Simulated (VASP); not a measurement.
# SiGe3 (P-4m2) in VASP: notebook, part 2 of 2

VASP 6.6.1. Earlier steps stand in the parts before.

### Step 3. Single point, PBE (volume changed by +6%)

INCAR reads:

```
SYSTEM = SiGe3
ALGO     = Normal         ! electronic algorithm
EDIFF    = 1E-6           ! SCF threshold, eV
ENCUT    = 520            ! plane-wave cutoff, eV
GGA      = PE             ! functional
ISIF     = 2              ! what is computed and relaxed
ISMEAR   = 0              ! smearing method
LASPH    = .True.         ! aspherical terms in the spheres
LCHARG   = .False.        ! write CHGCAR
LREAL    = .False.        ! projectors in reciprocal space
LWAVE    = .False.        ! write WAVECAR
NBANDS   = 31             ! bands
NELM     = 60             ! most SCF steps
PREC     = Accurate       ! precision mode
SIGMA    = 0.01           ! smearing width, eV
```

KPOINTS reads:

```
k-points
0
Gamma
  6 6 4
  0 0 0
```

POSCAR reads:

```
SiGe3
1.0
    4.0978547203      0.0000000000      0.0000000000
    0.0000000000      4.0978547203      0.0000000000
    0.0000000000      0.0000000000      5.7688403000
Si Ge
1 3
Direct
    0.0000000000      0.0000000000      0.0000000000
    0.0000000000      0.5000000000      0.2435039931
    0.5000000000      0.5000000000      0.5000000000
    0.5000000000      0.0000000000      0.7564960069
```

Potentials or basis: VASP PAW PBE potentials, release 64 (Si, Ge_d).

The run is started by

```console
> cat potpaw_PBE.64/Si/POTCAR potpaw_PBE.64/Ge_d/POTCAR > POTCAR
> mpirun -np 1 vasp_std > vasp.out
```

OUTCAR:

```text
SYSTEM = SiGe3
   EDIFF = 1E-6
   ENCUT = 520
   GGA = PE
   ISIF = 2
   ISMEAR = 0
   LASPH = .True.
   LREAL = .False.
   NELM = 60
   PREC = Accurate

 ion  position               nearest neighbor table
   1  0.000  0.000  0.000-   2 2.48   4 2.48   2 2.48   4 2.48
   2  0.000  0.500  0.244-   1 2.48   1 2.48   3 2.53   3 2.53
   3  0.500  0.500  0.500-   2 2.53   4 2.53   4 2.53   2 2.53
   4  0.500  0.000  0.756-   1 2.48   1 2.48   3 2.53   3 2.53

  LATTYP: Found a simple tetragonal cell.
 ALAT       =     4.0978547203
 C/A-ratio  =     1.4077708200

  Lattice vectors:

 A1 = (   4.0978547203,   0.0000000000,   0.0000000000)
 A2 = (   0.0000000000,   4.0978547203,   0.0000000000)
 A3 = (   0.0000000000,   0.0000000000,   5.7688403000)

Analysis of symmetry for initial positions (statically):
=====================================================================
 Subroutine PRICEL returns:
 Original cell was already a primitive cell.

 Routine SETGRP: Setting up the symmetry group for a
 simple tetragonal supercell.

 Subroutine GETGRP returns: Found  8 space group operations
 (whereof  8 operations were pure point group operations)
 out of a pool of 16 trial point group operations.

The static configuration has the point symmetry D_2d.

Analysis of symmetry for dynamics (positions and initial velocities):
=====================================================================
 Subroutine PRICEL returns:
 Original cell was already a primitive cell.

 Routine SETGRP: Setting up the symmetry group for a
 simple tetragonal supercell.

 Subroutine GETGRP returns: Found  8 space group operations
 (whereof  8 operations were pure point group operations)
[... 120 lines left out ...]
   EFERMI =   0.00;   METHOD = LEGACY
   ISMEAR =     0;   SIGMA  =   0.01  broadening in eV -4-tet -1-fermi 0-gaus
   EFERMI_NEDOS =   21; number of points for ismear=-14 and -15
   IALGO  =     38    algorithm
   IMIX   =      4    mixing-type and parameters
     AMIX     =   0.40;   BMIX     =  1.00
     AMIX_MAG =   1.60;   BMIX_MAG =  1.00
  volume/ion in A,a.u.               =      24.22       163.43
  Fermi-wavevector in a.u.,A,eV,Ry     =   1.277204  2.413565 22.194500  1.631250
  Thomas-Fermi vector in A             =   2.409817
   LORBIT       =      0    0 simple, 1 ext, 2 COOP (PROOUT), +10 PAW based schemes
   GGA     = PE    functional components
   LHFCALC =     F    Hartree Fock is set to
   AEXX    =    0.0000 exact exchange contribution
   IVDW    =     0    specifies the selected vdW correction
   LEPSILON=     F    determine dielectric tensor
   LRPA    =     F    only Hartree local field effects (RPA)
 non-spin polarized calculation
 Gauss-broadening in eV      SIGMA  =   0.01
  energy-cutoff  :      520.00
  volume of cell :       96.87
 maximum number of plane-waves:      2626
   NGX = 15   NGY = 15   NGZ = 21

 number of electron      45.9999995 magnetization

 Free energy of the ion-electron system (eV)
  ---------------------------------------------------
  ext. energy  EPLUGINS =         0.00000000
  ---------------------------------------------------
  free energy    TOTEN  =       -18.82748935 eV

  energy without entropy =      -18.82739813  energy(sigma->0) =      -18.82744374

 E-fermi :   4.2760     XC(G=0):  -9.3753

 val. band max:        4.2615658873   @ k =   0.0000   0.0000   0.0000
 cond. band min:       4.2761353845   @ k =   0.0000   0.0000   0.0000
 fundamental gap:      0.0145694972
 Fermi energy:         4.2760260884

 k-point     1 :       0.0000    0.0000    0.0000
  band No.  band energies     occupation
      1     -20.3075      2.00000
      2     -20.3075      2.00000
      3     -20.2672      2.00000
      4     -20.2565      2.00000
      5     -20.2312      2.00000
      6     -20.1762      2.00000
[... 805 lines left out ...]
     30      11.3354      0.00000
     31      11.5789      0.00000

 [... further k-points ...]

------------------------ aborting loop because EDIFF is reached ----------------------------------------

  FORCE on cell =-STRESS in cart. coord.  units (eV):
  Direction    XX          YY          ZZ          XY          YZ          ZX
  --------------------------------------------------------------------------------------
  -------------------------------------------------------------------------------------
  Total       -1.9550144     -1.9550144     -1.9095511      0.0000000      0.0000000      0.0000000
  in kB      -32.3339606    -32.3339606    -31.5820437      0.0000000      0.0000000      0.0000000
  external PRESSURE =     -32.0833217 kB  Pullay stress =       0.0000000 kB

 VOLUME and BASIS-vectors are now :
 -----------------------------------------------------------------------------
  energy-cutoff  :      520.00
  volume of cell :       96.87
      direct lattice vectors                 reciprocal lattice vectors
     4.097854720  0.000000000  0.000000000     0.244030125  0.000000000  0.000000000
     0.000000000  4.097854720  0.000000000     0.000000000  0.244030125  0.000000000
     0.000000000  0.000000000  5.768840300     0.000000000  0.000000000  0.173345066

 POSITION                                       TOTAL-FORCE (eV/Angst)
 -----------------------------------------------------------------------------------
      0.00000      0.00000      0.00000        -0.000000     -0.000000      0.000000
      0.00000      2.04893      1.40474        -0.000000     -0.000000     -0.001470
      2.04893      2.04893      2.88442        -0.000000      0.000000      0.000000
      2.04893      0.00000      4.36410         0.000000     -0.000000      0.001470
 -----------------------------------------------------------------------------------
    total drift:                                0.000000      0.000000      0.000000

  FREE ENERGIE OF THE ION-ELECTRON SYSTEM (eV)
  ---------------------------------------------------
  free  energy   TOTEN  =       -18.8274893452 eV

  energy  without entropy=      -18.8273981315  energy(sigma->0) =      -18.82744374
```

stdout:

```text
POSCAR found type information on POSCAR SiGe
 POSCAR found :  2 types and       4 ions
 scaLAPACK will be used
 LDA part: xc-table for (Slater+PW92), standard interpolation
 POSCAR, INCAR and KPOINTS ok, starting setup
 FFT: planning ... GRIDC
 FFT: planning ... GRID_SOFT
 FFT: planning ... GRID
 WAVECAR not read
 entering main loop
```

Wall time 62 s (1 thread of Intel Xeon Platinum 8488C (Sapphire Rapids), shared host); peak memory 0.23 GiB.

Results:

```yaml
Free_energy: -18.8275 eV
Pressure: -3.2 GPa
Band_gap_on_the_k_mesh: zero (filled and empty bands touch)
```

Caveat: the cell differs from its parent crystal (volume changed by +6%).

### Step 4. Single point, PBE

This run uses another cell than the first one, of 22.04 Å³/atom, 0.937 times its volume.

INCAR reads:

```
PREC = Accurate
ENCUT = 520
EDIFF = 1E-6
ISMEAR = 0
SIGMA = 0.01
LREAL = False
LASPH = True
NELM = 80
ALGO = Normal
ISIF = 2
LWAVE = False
LCHARG = True
GGA = PE
LELF = True
LVHAR = True
NBANDS = 31
```

KPOINTS reads:

```
regular mesh
0
Gamma
  6 6 6
```

POSCAR reads:

```
SiGe3
1.0
    3.9699077043      0.0000000000      0.0000000000
    0.0000000000      3.9699077043      0.0000000000
    0.0000000000      0.0000000000      5.5939547066
Si Ge
1 3
Direct
    0.0000000000      0.0000000000      0.0000000000
    0.0000000000      0.5000000000      0.2442925744
    0.5000000000      0.5000000000      0.5000000000
    0.5000000000      0.0000000000      0.7557074256
```

The run is started by

```console
> cat potpaw_PBE.64/Si/POTCAR potpaw_PBE.64/Ge_d/POTCAR > POTCAR
> mpirun -np 1 vasp_std > vasp.out
```

Run time: 76 s. Hardware: 1 thread of Intel Xeon Platinum 8488C (Sapphire Rapids), shared host; peak memory 0.23 GiB.

The run converged. Its results:

| Property | Result |
| --- | --- |
| Free energy | -18.8641 eV |
| Pressure | 2.6 GPa |
| Largest force | 0.070 eV/Å |
| Band gap on the k mesh | 0.29 eV, indirect (least direct gap 0.67 eV) |

Forces in eV/Å, atoms in the order of the input:
```
Si   0.000  0.000  0.000
Ge   0.000  0.000 -0.070
Ge   0.000  0.000  0.000
Ge   0.000  0.000  0.070
```

Levels at points of the mesh, in eV from the valence-band top:
| k point | band 21 | band 22 | band 23 | band 24 | band 25 | band 26 |
| --- | --- | --- | --- | --- | --- | --- |
| (0.00, 0.00, 0.00) | -0.04 | 0.00 | 0.00 | 0.67 | 0.69 | 0.96 |
| (0.50, 0.00, 0.00) | -3.76 | -1.63 | -1.33 | 1.94 | 2.26 | 4.64 |
| (0.50, 0.50, 0.00) | -3.00 | -3.00 | -2.93 | 0.52 | 0.70 | 0.70 |
| (0.00, 0.00, 0.50) | -2.15 | -1.87 | -1.87 | 0.82 | 1.22 | 2.86 |
| (0.50, 0.00, 0.50) | -1.36 | -1.31 | -1.20 | 0.29 | 0.74 | 3.43 |
| (0.50, 0.50, 0.50) | -3.87 | -3.86 | -3.86 | 4.31 | 4.31 | 4.52 |

### Step 5. Single point, r2SCAN (volume changed by -6%)

POSCAR reads:

```
SiGe3
1.0
    3.8888664400      0.0000000000      0.0000000000
    0.0000000000      3.8888664400      0.0000000000
    0.0000000000      0.0000000000      5.4797603234
Si Ge
1 3
Direct
    0.0000000000      0.0000000000      0.0000000000
    0.0000000000      0.5000000000      0.2442925744
    0.5000000000      0.5000000000      0.5000000000
    0.5000000000      0.0000000000      0.7557074256
```

INCAR.step1 reads:

```
SYSTEM = SiGe3
ALGO     = Normal         ! electronic algorithm
EDIFF    = 1E-4           ! SCF threshold, eV
ENCUT    = 520            ! plane-wave cutoff, eV
GGA      = PE             ! functional
ISMEAR   = 0              ! smearing method
LASPH    = .True.         ! aspherical terms in the spheres
LCHARG   = .False.        ! write CHGCAR
LREAL    = .False.        ! projectors in reciprocal space
LWAVE    = .True.         ! write WAVECAR
NBANDS   = 31             ! bands
NELM     = 80             ! most SCF steps
PREC     = Accurate       ! precision mode
SIGMA    = 0.01           ! smearing width, eV
```

INCAR.step2 reads:

```
SYSTEM = SiGe3
ALGO     = Normal         ! electronic algorithm
EDIFF    = 1E-6           ! SCF threshold, eV
ENCUT    = 520            ! plane-wave cutoff, eV
ISIF     = 2              ! what is computed and relaxed
ISMEAR   = 0              ! smearing method
ISTART   = 1            
LASPH    = .True.         ! aspherical terms in the spheres
LCHARG   = .False.        ! write CHGCAR
LMIXTAU  = .True.       
LREAL    = .False.        ! projectors in reciprocal space
LWAVE    = .False.        ! write WAVECAR
METAGGA  = R2SCAN         ! meta-GGA
NBANDS   = 31             ! bands
NELM     = 80             ! most SCF steps
PREC     = Accurate       ! precision mode
SIGMA    = 0.01           ! smearing width, eV
```

KPOINTS reads:

```
k-points
0
Gamma
  6 6 4
  0 0 0
```

The run is started by

```console
> cat potpaw_PBE.64/Si/POTCAR potpaw_PBE.64/Ge_d/POTCAR > POTCAR
> cp INCAR.step1 INCAR
> mpirun -np 1 vasp_std > vasp.out
> cp INCAR.step2 INCAR
> mpirun -np 1 vasp_std > vasp.out
```

It took 2.8 min on 1 thread of Intel Xeon Platinum 8488C (Sapphire Rapids), shared host; peak memory 0.23 GiB.

It converged, with:

- Free energy: -50.2391 eV
- Pressure: 5.6 GPa
- Largest force: 0.023 eV/Å
- Band gap on the k mesh: 0.62 eV, indirect (least direct gap 0.83 eV)

Forces on the atoms (eV/Å):
```
Si   0.000  0.000  0.000
Ge   0.000  0.000 -0.023
Ge   0.000  0.000  0.000
Ge   0.000  0.000  0.023
```

Levels at points of the mesh, in eV from the valence-band top:
| k point | band 21 | band 22 | band 23 | band 24 | band 25 | band 26 |
| --- | --- | --- | --- | --- | --- | --- |
| (0.00, 0.00, 0.00) | -0.05 | 0.00 | 0.00 | 0.83 | 0.91 | 1.91 |
| (0.50, 0.00, 0.00) | -4.19 | -1.82 | -1.52 | 2.29 | 2.67 | 5.08 |
| (0.50, 0.50, 0.00) | -3.37 | -3.37 | -3.31 | 0.62 | 0.82 | 0.82 |
| (0.00, 0.00, 0.50) | -2.42 | -2.13 | -2.13 | 0.95 | 1.37 | 3.27 |
| (0.50, 0.00, 0.50) | -1.53 | -1.48 | -1.36 | 0.76 | 1.28 | 3.67 |
| (0.50, 0.50, 0.50) | -4.33 | -4.32 | -4.32 | 4.81 | 4.81 | 4.88 |

Caveat: the cell differs from its parent crystal (volume changed by -6%); the PAW data sets were made with another functional, which shifts forces and pressure a little.

### Step 6. Single point, r2SCAN (volume changed by -3%)

POSCAR reads:

```
SiGe3
1.0
    3.9298048847      0.0000000000      0.0000000000
    0.0000000000      3.9298048847      0.0000000000
    0.0000000000      0.0000000000      5.5374462501
Si Ge
1 3
Direct
    0.0000000000      0.0000000000      0.0000000000
    0.0000000000      0.5000000000      0.2442925744
    0.5000000000      0.5000000000      0.5000000000
    0.5000000000      0.0000000000      0.7557074256
```

INCAR.step1 reads:

```
  PREC = Accurate
  ENCUT = 520
  ISMEAR = 0
  SIGMA = 0.01
  LREAL = F
  LASPH = T
  NELM = 100
  NBANDS = 31
  GGA = PE
  ALGO = Normal
  EDIFF = 1E-4
  LWAVE = T
  LCHARG = F
```

INCAR.step2 reads:

```
  PREC = Accurate
  ENCUT = 520
  EDIFF = 1E-6
  ISMEAR = 0
  SIGMA = 0.01
  LREAL = F
  LASPH = T
  NELM = 100
  ALGO = Normal
  ISIF = 2
  LWAVE = F
  LCHARG = F
  METAGGA = R2SCAN
  LMIXTAU = T
  NBANDS = 31
  ISTART = 1
```

KPOINTS reads:

```
regular mesh
0
Gamma
  6 6 4
```

Potentials or basis: VASP PAW PBE potentials, release 64 (Si, Ge_d).

The run is started by

```console
> cat potpaw_PBE.64/Si/POTCAR potpaw_PBE.64/Ge_d/POTCAR > POTCAR
> cp INCAR.step1 INCAR
> mpirun -np 1 vasp_std > vasp.out
> cp INCAR.step2 INCAR
> mpirun -np 1 vasp_std > vasp.out
```

Run time: 3.3 min. Hardware: 1 thread of Intel Xeon Platinum 8488C (Sapphire Rapids), shared host; peak memory 0.23 GiB.

The run converged. Its results:

| Quantity | Value |
| --- | --- |
| Free energy | -50.3069 eV |
| Pressure | 2.6 GPa |
| Largest force | 0.017 eV/Å |
| Band gap on the k mesh | 0.66 eV, indirect (least direct gap 0.87 eV) |

Forces in eV/Å, atoms in the order of the input:
```
Si   0.000  0.000  0.000
Ge   0.000  0.000 -0.017
Ge   0.000  0.000  0.000
Ge   0.000  0.000  0.017
```

Levels at points of the mesh, in eV from the valence-band top:
| k point | band 20 | band 21 | band 22 | band 23 | band 24 | band 25 | band 26 | band 27 |
| --- | --- | --- | --- | --- | --- | --- | --- | --- |
| (0.00, 0.00, 0.00) | -3.31 | -0.04 | 0.00 | 0.00 | 0.87 | 0.94 | 1.59 | 2.73 |
| (0.50, 0.00, 0.00) | -4.14 | -4.04 | -1.77 | -1.46 | 2.25 | 2.60 | 5.02 | 5.19 |
| (0.50, 0.50, 0.00) | -3.34 | -3.26 | -3.26 | -3.19 | 0.67 | 0.87 | 0.87 | 1.39 |
| (0.00, 0.00, 0.50) | -2.34 | -2.34 | -2.04 | -2.04 | 0.98 | 1.40 | 3.23 | 3.40 |
| (0.50, 0.00, 0.50) | -1.68 | -1.48 | -1.44 | -1.32 | 0.66 | 1.16 | 3.67 | 3.80 |
| (0.50, 0.50, 0.50) | -4.24 | -4.18 | -4.16 | -4.16 | 4.75 | 4.75 | 4.86 | 5.06 |

Caveat: the cell differs from its parent crystal (volume changed by -3%); the PAW data sets were made with another functional, which shifts forces and pressure a little. A k mesh can miss the band edges.

### Step 7. Summary

```tsv
level	cell	k mesh	gap on the mesh (eV)	pressure (GPa)	largest force (eV/Å)
PBE	a = 4.059, b = 4.059, c = 5.714 Å, 4 atoms	6 × 6 × 4	0.09	-1.9	-
PBE	a = 4.098, b = 4.098, c = 5.769 Å, 4 atoms	6 × 6 × 4	none	-3.2	-
PBE	a = 3.970, b = 3.970, c = 5.594 Å, 4 atoms	6 × 6 × 6	0.29	2.6	0.07
r2SCAN	a = 3.889, b = 3.889, c = 5.480 Å, 4 atoms	6 × 6 × 4	0.62	5.6	0.02
r2SCAN	a = 3.930, b = 3.930, c = 5.537 Å, 4 atoms	6 × 6 × 4	0.66	2.6	0.02
```

Alike in all rows: task single point; potentials or basis VASP PAW PBE potentials, release 64 (Si, Ge_d); no spin polarisation; cutoff (eV) 520; smearing gaussian 0.01 eV.

Caveats: the PAW data sets were made with another functional, which shifts forces and pressure a little (some runs).

Absolute energies hang on the potentials; compare differences alone.
